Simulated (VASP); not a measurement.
# Cr: single point with PBE

Cr:

```xyz
2
Lattice="2.3590 0.0000 0.0000 -1.1795 2.0429 0.0000 0.0000 0.0000 4.1582" Properties=species:S:1:pos:R:3 pbc="T T T"
Cr    0.0000    1.3619    1.0395
Cr    1.1795    0.6810    3.1186
```

This cell differs from its parent crystal: volume scaled by 0.84.

| Item | Value |
| --- | --- |
| Program | VASP 6.6.1 |
| Task | single point |
| Functional | PBE |
| Potentials or basis | VASP PAW PBE potentials, release 64 (Cr_pv) |
| Cutoff | 520 eV |
| k mesh | 17 × 17 × 9 |
| Occupations | fermi-dirac, width 0.1 eV |
| Spin | no spin polarisation |
| Dipole correction | no |
| Further INCAR settings | ALGO = Normal; EDIFF = 1e-06; NBANDS = 19 |

```
Pressure               : 58.0 GPa
Band gap on the k mesh : zero (band 12 reaches 14.12 eV, above the bottom of band 13 at 12.49 eV)
```

Stress tensor (GPa, compression positive):
```
58.03  0.00  0.00
 0.00 58.03  0.00
 0.00  0.00 57.84
```

Levels at points of the mesh, in eV from the Fermi level:
| k point | band 9 | band 10 | band 11 | band 12 | band 13 | band 14 | band 15 | band 16 |
| --- | --- | --- | --- | --- | --- | --- | --- | --- |
| (0.00, 0.00, 0.00) | -1.43 | -0.52 | -0.52 | -0.06 | -0.06 | 0.23 | 1.23 | 1.23 |

It took 25 s on 1 thread of Intel(R) Xeon(R) Platinum 8559C (Emerald Rapids), on a shared host, peak memory 0.16 GiB.

Caveat: the run has no spin polarisation. Spin polarisation is off, so any magnetic state and its effect on volume and gap are missing.
